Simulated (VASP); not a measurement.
# CoSn2 (I4/mcm) in VASP: further runs

CoSn2 is run at these levels: PBEsol; tasks: single point.

Everything below comes from runs of VASP 6.6.1. Logs are shortened: lines on timing, memory, paths and dates and some standing lists are left out, and cuts for length are marked.

## (1) The cell of the first run

It takes space group I4/mcm (No. 140, tetragonal). Conventional cell: a = 6.155 Å, b = 6.155 Å, c = 5.281 Å, α = 90.00°, β = 90.00°, γ = 90.00°. Within 3.5 Å of Co (site symmetry 422) lie 2 Co at 2.64 Å and 8 Sn at 2.65 Å. Within 3.5 Å of Sn (site symmetry m2m) lie 4 Co at 2.65 Å and 11 Sn at 2.88 to 3.34 Å.

## (2) Single point, PBEsol (16.67 Å³/atom)

File INCAR:

```
SYSTEM = CoSn2
  PREC = Accurate
  ENCUT = 520
  EDIFF = 1E-6
  ISMEAR = 0
  SIGMA = 0.1
  LREAL = .False.
  LASPH = .True.
  NELM = 80
  ALGO = Fast
  ISIF = 2
  LWAVE = .False.
  LCHARG = .True.
  GGA = PS
  LELF = .True.
  LVHAR = .True.
  NBANDS = 46
```

File KPOINTS:

```
regular mesh
0
Gamma
  8 8 8
  0 0 0
```

File POSCAR:

```
CoSn2
1.0
   -3.0774923269      3.0774923269      2.6405702589
    3.0774923269     -3.0774923269      2.6405702589
    3.0774923269      3.0774923269     -2.6405702589
Co Sn
2 4
Direct
    0.2500000000      0.2500000000      0.0000000000
    0.7500000000      0.7500000000      0.0000000000
    0.6656961369      0.1656961369      0.8313922738
    0.1656961369      0.3343038631      0.5000000000
    0.3343038631      0.8343038631      0.1686077262
    0.8343038631      0.6656961369      0.5000000000
```

Potentials or basis: VASP PAW PBE potentials, release 64 (Co, Sn_d).

Started as:

```console
$ cat potpaw_PBE.64/Co/POTCAR potpaw_PBE.64/Sn_d/POTCAR > POTCAR
$ mpirun -np 1 vasp_std > vasp.out
```

OUTCAR:

```text
SYSTEM = CoSn2
   PREC = Accurate
   ENCUT = 520
   EDIFF = 1E-6
   ISMEAR = 0
   LREAL = .False.
   LASPH = .True.
   NELM = 80
   ISIF = 2
   GGA = PS

 ion  position               nearest neighbor table
   1  0.250  0.250  0.000-   2 2.64   2 2.64   3 2.65   5 2.65   4 2.65   6 2.65   6 2.65   4 2.65
                             3 2.65   5 2.65
   2  0.750  0.750  0.000-   1 2.64   1 2.64   3 2.65   5 2.65   6 2.65   4 2.65   4 2.65   6 2.65
                             5 2.65   3 2.65
   3  0.666  0.166  0.831-   1 2.65   2 2.65   1 2.65   2 2.65   5 2.88   5 3.02   5 3.02   6 3.25
                             4 3.25   4 3.25   6 3.25   6 3.34   4 3.34   4 3.34   6 3.34
   4  0.166  0.334  0.500-   2 2.65   1 2.65   1 2.65   2 2.65   6 2.88   6 3.02   6 3.02   3 3.25
                             5 3.25   5 3.25   3 3.25   3 3.34   5 3.34   3 3.34   5 3.34
   5  0.334  0.834  0.169-   1 2.65   2 2.65   1 2.65   2 2.65   3 2.88   3 3.02   3 3.02   6 3.25
                             4 3.25   6 3.25   4 3.25   4 3.34   6 3.34   6 3.34   4 3.34
   6  0.834  0.666  0.500-   1 2.65   2 2.65   2 2.65   1 2.65   4 2.88   4 3.02   4 3.02   5 3.25
                             3 3.25   3 3.25   5 3.25   5 3.34   3 3.34   3 3.34   5 3.34

  LATTYP: Found a body centered tetragonal cell.
 ALAT       =     6.1549846538
 C/A-ratio  =     0.8580265939

  Lattice vectors:

 A1 = (  -3.0774923269,   3.0774923269,   2.6405702589)
 A2 = (   3.0774923269,  -3.0774923269,   2.6405702589)
 A3 = (   3.0774923269,   3.0774923269,  -2.6405702589)

Analysis of symmetry for initial positions (statically):
=====================================================================
 Subroutine PRICEL returns:
 Original cell was already a primitive cell.

 Routine SETGRP: Setting up the symmetry group for a
 body centered tetragonal supercell.

 Subroutine GETGRP returns: Found 16 space group operations
 (whereof  8 operations were pure point group operations)
 out of a pool of 16 trial point group operations.

The static configuration has the point symmetry C_4h.
 The point group associated with its full space group is D_4h.

Analysis of symmetry for dynamics (positions and initial velocities):
=====================================================================
 Subroutine PRICEL returns:
 Original cell was already a primitive cell.

 Routine SETGRP: Setting up the symmetry group for a
 body centered tetragonal supercell.

 Subroutine GETGRP returns: Found 16 space group operations
 (whereof  8 operations were pure point group operations)
 out of a pool of 16 trial point group operations.

The dynamic configuration has the point symmetry C_4h.
 The point group associated with its full space group is D_4h.

 Subroutine INISYM returns: Found 16 space group operations
 (whereof  8 operations are pure point group operations),
 and found     1 'primitive' translations

----------------------------------------------------------------------------------------

                                     Primitive cell

  volume of cell :     100.0349

  direct lattice vectors                    reciprocal lattice vectors
    -3.077492327  3.077492327  2.640570259     0.000000000  0.162469942  0.189353038
     3.077492327 -3.077492327  2.640570259     0.162469942  0.000000000  0.189353038
     3.077492327  3.077492327 -2.640570259     0.162469942  0.162469942  0.000000000

  length of vectors
     5.090631526  5.090631526  5.090631526     0.249501613  0.249501613  0.229767196

  position of ions in fractional coordinates (direct lattice)
     0.250000000  0.250000000  0.000000000
     0.750000000  0.750000000  0.000000000
     0.665696137  0.165696137  0.831392274
     0.165696137  0.334303863  0.500000000
     0.334303863  0.834303863  0.168607726
     0.834303863  0.665696137  0.500000000

  ion indices of the primitive-cell ions
   primitive index   ion index
                 1           1
                 2           2
                 3           3
                 4           4
                 5           5
                 6           6

----------------------------------------------------------------------------------------

 KPOINTS: regular mesh

Automatic generation of k-mesh.
 Grid dimensions read from file:
 generate k-points for:    8    8    8

 Generating k-lattice:

  Cartesian coordinates                     Fractional coordinates (reciprocal lattice)
     0.000000000  0.020308743  0.023669130     0.125000000  0.000000000  0.000000000
     0.020308743  0.000000000  0.023669130     0.000000000  0.125000000  0.000000000
     0.020308743  0.020308743  0.000000000     0.000000000  0.000000000  0.125000000

  Length of vectors
     0.031187702  0.031187702  0.028720899

  Shift w.r.t. Gamma in fractional coordinates (k-lattice)
     0.000000000  0.000000000  0.000000000

 Subroutine IBZKPT returns following result:
 ===========================================

 Found     59 irreducible k-points:

 Following reciprocal coordinates:
            Coordinates               Weight
  0.000000  0.000000  0.000000      1.000000
  0.125000  0.000000  0.000000      8.000000
  0.250000  0.000000  0.000000      8.000000
  0.375000  0.000000 -0.000000      8.000000
  0.500000  0.000000  0.000000      4.000000
  0.125000  0.125000  0.000000      8.000000
[... 16 lines left out ...]
  0.250000  0.125000  0.125000     16.000000
  0.375000  0.125000  0.125000      8.000000
 [... further k-points ...]
   k-points           NKPTS =     59   k-points in BZ     NKDIM =     59   number of bands    NBANDS=     46
   number of dos      NEDOS =    301   number of ions     NIONS =      6
   total plane-waves  NPLWV =  64000
   dimension x,y,z NGX =    40 NGY =   40 NGZ =   40
   dimension x,y,z NGXF=    80 NGYF=   80 NGZF=   80
   ions per type =               2   4
   NGX,Y,Z   is equivalent  to a cutoff of  13.06, 13.06, 13.06 a.u.
   NGXF,Y,Z  is equivalent  to a cutoff of  26.13, 26.13, 26.13 a.u.
 SYSTEM =  CoSn2
   PREC   = accura    normal or accurate (medium, high low for compatibility)
   ISTART =      0    job   : 0-new  1-cont  2-samecut
   ICHARG =      2    charge: 1-file 2-atom 10-const
   ISPIN  =      1    spin polarized calculation?
   LNONCOLLINEAR =      F non collinear calculations
   LSORBIT =      F    spin-orbit coupling
   LASPH  =      T    aspherical Exc in radial PAW
   ENCUT  =  520.0 eV  38.22 Ry    6.18 a.u.   9.47  9.47  9.47*2*pi/ulx,y,z
   NELM   =     80;   NELMIN=  2; NELMDL= -5     # of ELM steps
   EDIFF  = 0.1E-05   stopping-criterion for ELM
   LREAL  =      F    real-space projection
[... 7 lines left out ...]
   TEBEG  =    0.0;   TEEND  =   0.0 temperature during run
   PSTRESS=    0.0 pullay stress
   NELECT =      74.0000    total number of electrons
   NUPDOWN=      -1.0000    fix difference up-down
   EMIN   =  10.00;   EMAX   =-10.00  energy-range for DOS
   EFERMI =   0.00;   METHOD = LEGACY
   ISMEAR =     0;   SIGMA  =   0.10  broadening in eV -4-tet -1-fermi 0-gaus
   EFERMI_NEDOS =   21; number of points for ismear=-14 and -15
   IALGO  =     68    algorithm
   IMIX   =      4    mixing-type and parameters
     AMIX     =   0.40;   BMIX     =  1.00
     AMIX_MAG =   1.60;   BMIX_MAG =  1.00
  volume/ion in A,a.u.               =      16.67       112.51
  Fermi-wavevector in a.u.,A,eV,Ry     =   1.480590  2.797910 29.825972  2.192147
  Thomas-Fermi vector in A             =   2.594605
   LORBIT       =      0    0 simple, 1 ext, 2 COOP (PROOUT), +10 PAW based schemes
   GGA     = PS    functional components
   LHFCALC =     F    Hartree Fock is set to
   AEXX    =    0.0000 exact exchange contribution
   IVDW    =     0    specifies the selected vdW correction
   LEPSILON=     F    determine dielectric tensor
   LRPA    =     F    only Hartree local field effects (RPA)
 non-spin polarized calculation
 RMM-DIIS sequential band-by-band and
 Gauss-broadening in eV      SIGMA  =   0.10
  energy-cutoff  :      520.00
  volume of cell :      100.03
 maximum number of plane-waves:      2725
 NGX is ok and might be reduce to    40
   NGX = 19   NGY = 19   NGZ = 19

 number of electron      74.0000001 magnetization

 Free energy of the ion-electron system (eV)
  ---------------------------------------------------
  ext. energy  EPLUGINS =         0.00000000
  ---------------------------------------------------
  free energy    TOTEN  =       -33.13574800 eV

  energy without entropy =      -33.12119967  energy(sigma->0) =      -33.12847384

 E-fermi :  11.8323     XC(G=0): -12.4363

 val. band max:       11.8287347936   @ k =  -0.2500   0.2500   0.1250
 cond. band min:      11.8501393098   @ k =   0.2500   0.1250   0.1250
 fundamental gap:      0.0214045162
 Fermi energy:        11.8322700318

 k-point     1 :       0.0000    0.0000    0.0000
  band No.  band energies     occupation
      1      -9.7606      2.00000
      2      -9.7404      2.00000
      3      -9.7052      2.00000
      4      -9.7052      2.00000
      5      -9.7005      2.00000
      6      -9.6992      2.00000
[... 38 lines left out ...]
     45      17.0419      0.00000
     46      17.5893      0.00000

 k-point     2 :       0.1250    0.0000    0.0000
  band No.  band energies     occupation
      1      -9.7713      2.00000
      2      -9.7482      2.00000
      3      -9.7350      2.00000
      4      -9.7248      2.00000
      5      -9.7166      2.00000
      6      -9.6724      2.00000
[... 38 lines left out ...]
     45      17.1805      0.00000
     46      17.8728      0.00000

 k-point     3 :       0.2500    0.0000    0.0000
  band No.  band energies     occupation
      1      -9.7944      2.00000
      2      -9.7927      2.00000
      3      -9.7658      2.00000
      4      -9.7149      2.00000
      5      -9.6868      2.00000
      6      -9.6709      2.00000
[... 38 lines left out ...]
     45      17.3803      0.00000
     46      17.6170      0.00000

 k-point     4 :       0.3750    0.0000   -0.0000
  band No.  band energies     occupation
      1      -9.8114      2.00000
      2      -9.8105      2.00000
      3      -9.7828      2.00000
      4      -9.7342      2.00000
      5      -9.6708      2.00000
      6      -9.6574      2.00000
[... 920 lines left out ...]
     45      17.3657      0.00000
     46      17.5877      0.00000

 k-point    23 :       0.2500    0.1250    0.1250
  band No.  band energies     occupation
      1      -9.8212      2.00000
      2      -9.8090      2.00000
      3      -9.7568      2.00000
      4      -9.7305      2.00000
      5      -9.6888      2.00000
      6      -9.6683      2.00000
[... 38 lines left out ...]
     45      16.4909      0.00000
     46      17.2940      0.00000

 k-point    24 :       0.3750    0.1250    0.1250
  band No.  band energies     occupation
      1      -9.8162      2.00000
      2      -9.8162      2.00000
      3      -9.7537      2.00000
      4      -9.7537      2.00000
      5      -9.6799      2.00000
      6      -9.6799      2.00000
[... 38 lines left out ...]
     45      16.3465      0.00000
     46      16.3465      0.00000

 [... further k-points ...]
[... 5 lines left out ...]
  --------------------------------------------------------------------------------------
  -------------------------------------------------------------------------------------
  Total        5.3558709      5.3558709      5.3767457      0.0000000      0.0000000     -0.0000000
  in kB       85.7805847     85.7805847     86.1149204      0.0000000      0.0000000     -0.0000000
  external PRESSURE =      85.8920300 kB  Pullay stress =       0.0000000 kB

 VOLUME and BASIS-vectors are now :
 -----------------------------------------------------------------------------
  energy-cutoff  :      520.00
  volume of cell :      100.03
      direct lattice vectors                 reciprocal lattice vectors
    -3.077492327  3.077492327  2.640570259     0.000000000  0.162469942  0.189353038
     3.077492327 -3.077492327  2.640570259     0.162469942  0.000000000  0.189353038
     3.077492327  3.077492327 -2.640570259     0.162469942  0.162469942  0.000000000

 POSITION                                       TOTAL-FORCE (eV/Angst)
 -----------------------------------------------------------------------------------
      0.00000      0.00000      1.32029        -0.000000     -0.000000      0.000000
      0.00000      0.00000      3.96086        -0.000000     -0.000000      0.000000
      1.01986      4.09735      0.00000         0.002385      0.002385      0.000000
      2.05764      1.01986      0.00000        -0.002385      0.002385      0.000000
      2.05764     -1.01986      2.64057        -0.002385     -0.002385      0.000000
      1.01986      2.05764      2.64057         0.002385     -0.002385     -0.000000
 -----------------------------------------------------------------------------------
    total drift:                                0.000000     -0.000000      0.000000

  FREE ENERGIE OF THE ION-ELECTRON SYSTEM (eV)
  ---------------------------------------------------
  free  energy   TOTEN  =       -33.1357480028 eV

  energy  without entropy=      -33.1211996722  energy(sigma->0) =      -33.12847384
```

Run time: 2.8 min. Hardware: 1 thread of AMD EPYC 9R45 (Zen 5), shared host; peak memory 0.35 GiB.

What came out:

```yaml
Free_energy: -33.1357 eV
Pressure: 8.6 GPa
Largest_force: 0.003 eV/Å
Band_gap_on_the_k_mesh: zero (bands 37 and 38 overlap by 1.81 eV)
```

Forces in eV/Å, atoms in the order of the input:
```
Co   0.000  0.000  0.000
Co   0.000  0.000  0.000
Sn   0.002  0.002  0.000
Sn  -0.002  0.002  0.000
Sn  -0.002 -0.002  0.000
Sn   0.002 -0.002  0.000
```

Caveat: the cell stands under pressure; the PAW data sets were made with another functional, which shifts forces and pressure a little; spin-orbit coupling is left out, which moves the levels of the heavy elements; the run has no spin polarisation.

## (3) Single point, PBEsol (17.20 Å³/atom)

This run uses another cell than the first one, of 17.20 Å³/atom.

File INCAR:

```
SYSTEM = CoSn2
ALGO = Fast
EDIFF = 1E-6
ENCUT = 520
GGA = PS
ISIF = 2
ISMEAR = 0
LASPH = .True.
LCHARG = .False.
LREAL = .False.
LWAVE = .False.
NBANDS = 46
NELM = 60
PREC = Accurate
SIGMA = 0.1
```

File KPOINTS:

```
k-points
0
Gamma
  8 8 8
  0 0 0
```

File POSCAR:

```
CoSn2
1.0
   -3.1089864897      3.1089864897      2.6699178328
    3.1089864897     -3.1089864897      2.6699178328
    3.1089864897      3.1089864897     -2.6699178328
Co Sn
2 4
Direct
    0.2500000000      0.2500000000      0.0000000000
    0.7500000000      0.7500000000      0.0000000000
    0.6660024747      0.1660024747      0.8320049494
    0.1660024747      0.3339975253      0.5000000000
    0.3339975253      0.8339975253      0.1679950506
    0.8339975253      0.6660024747      0.5000000000
```

Potentials or basis: VASP PAW PBE potentials, release 64 (Co, Sn_d).

Started as:

```console
$ cat potpaw_PBE.64/Co/POTCAR potpaw_PBE.64/Sn_d/POTCAR > POTCAR
$ mpirun -np 1 vasp_std > vasp.out
```

Wall time 2.9 min (1 thread of AMD EPYC 9R45 (Zen 5), shared host); peak memory 0.35 GiB.

Results (log left out):

| Quantity | Value |
| --- | --- |
| Free energy | -33.2596 eV |
| Pressure | 3.9 GPa |
| Largest force | 0.004 eV/Å |
| Band gap on the k mesh | zero (bands 37 and 38 overlap by 1.76 eV) |

Forces on the atoms (eV/Å):
```
Co   0.000  0.000  0.000
Co   0.000  0.000  0.000
Sn   0.003  0.003  0.000
Sn  -0.003  0.003  0.000
Sn  -0.003 -0.003  0.000
Sn   0.003 -0.003  0.000
```

Levels at points of the mesh, in eV from the Fermi level:
```tsv
k point	band 35	band 36	band 37	band 38	band 39	band 40
(0.00, 0.00, 0.00)	-1.20	-1.10	-0.62	-0.62	0.45	0.57
(0.50, 0.00, 0.00)	-0.76	-0.76	0.23	0.23	2.10	2.10
(0.50, 0.50, 0.00)	-1.12	-0.74	-0.61	0.77	0.90	1.56
(0.50, 0.50, 0.50)	-0.73	0.28	0.37	1.69	2.73	2.73
```

Caveat: the cell stands under pressure; the PAW data sets were made with another functional, which shifts forces and pressure a little; spin-orbit coupling is left out, which moves the levels of the heavy elements; the run has no spin polarisation. Spin polarisation is off, so any magnetic state and its effect on volume and gap are missing.

## (4) Single point, PBEsol (18.27 Å³/atom)

This run uses another cell than the first one, of 18.27 Å³/atom.

File INCAR:

```
ALGO     = Fast           # electronic algorithm
EDIFF    = 1E-7           # SCF threshold, eV
ENCUT    = 520            # plane-wave cutoff, eV
GGA      = PS             # functional
ISIF     = 2              # what is computed and relaxed
ISMEAR   = 0              # smearing method
LASPH    = True           # aspherical terms in the spheres
LCHARG   = False          # write CHGCAR
LREAL    = False          # projectors in reciprocal space
LWAVE    = False          # write WAVECAR
NBANDS   = 46             # bands
NELM     = 60             # most SCF steps
PREC     = Accurate       # precision mode
SIGMA    = 0.1            # smearing width, eV
```

File KPOINTS:

```
k-points
0
Gamma
  8 8 8
```

File POSCAR:

```
CoSn2
1.0
   -3.1698345069      3.1698345069      2.7272683871
    3.1698345069     -3.1698345069      2.7272683871
    3.1698345069      3.1698345069     -2.7272683871
Co Sn
2 4
Direct
    0.2500000000      0.2500000000      0.0000000000
    0.7500000000      0.7500000000      0.0000000000
    0.6667018120      0.1667018120      0.8334036239
    0.1667018120      0.3332981880      0.5000000000
    0.3332981880      0.8332981880      0.1665963761
    0.8332981880      0.6667018120      0.5000000000
```

Started as:

```console
$ cat potpaw_PBE.64/Co/POTCAR potpaw_PBE.64/Sn_d/POTCAR > POTCAR
$ mpirun -np 1 vasp_std > vasp.out
```

Run time: 3.3 min. Hardware: 1 thread of AMD EPYC 9R45 (Zen 5), shared host; peak memory 0.36 GiB.

It converged, with:

```yaml
Free_energy: -33.2658 eV
Pressure: -3.3 GPa
Largest_force: 0.005 eV/Å
Band_gap_on_the_k_mesh: zero (bands 37 and 38 overlap by 1.54 eV)
```

Forces on the atoms (eV/Å):
```
Co   0.000  0.000  0.000
Co   0.000  0.000  0.000
Sn   0.003  0.003  0.000
Sn  -0.003  0.003  0.000
Sn  -0.003 -0.003  0.000
Sn   0.003 -0.003  0.000
```

Levels at points of the mesh, in eV from the Fermi level:
| k point | band 34 | band 35 | band 36 | band 37 | band 38 | band 39 | band 40 | band 41 |
| --- | --- | --- | --- | --- | --- | --- | --- | --- |
| (0.00, 0.00, 0.00) | -1.27 | -1.09 | -1.03 | -0.57 | -0.57 | 0.40 | 0.44 | 0.44 |
| (0.50, 0.00, 0.00) | -0.98 | -0.69 | -0.69 | 0.22 | 0.22 | 1.87 | 1.87 | 3.23 |
| (0.50, 0.50, 0.00) | -1.08 | -1.04 | -0.68 | -0.56 | 0.70 | 0.81 | 1.31 | 2.83 |
| (0.50, 0.50, 0.50) | -0.67 | -0.67 | 0.15 | 0.26 | 1.63 | 2.61 | 2.70 | 2.70 |

Caveat: the cell stands under tension; the PAW data sets were made with another functional, which shifts forces and pressure a little; spin-orbit coupling is left out, which moves the levels of the heavy elements; the run has no spin polarisation. Spin polarisation is off, so any magnetic state and its effect on volume and gap are missing.

[end of part 1 of 2]

The gap in the log of VASP goes by the Fermi energy; the results here count the filled bands.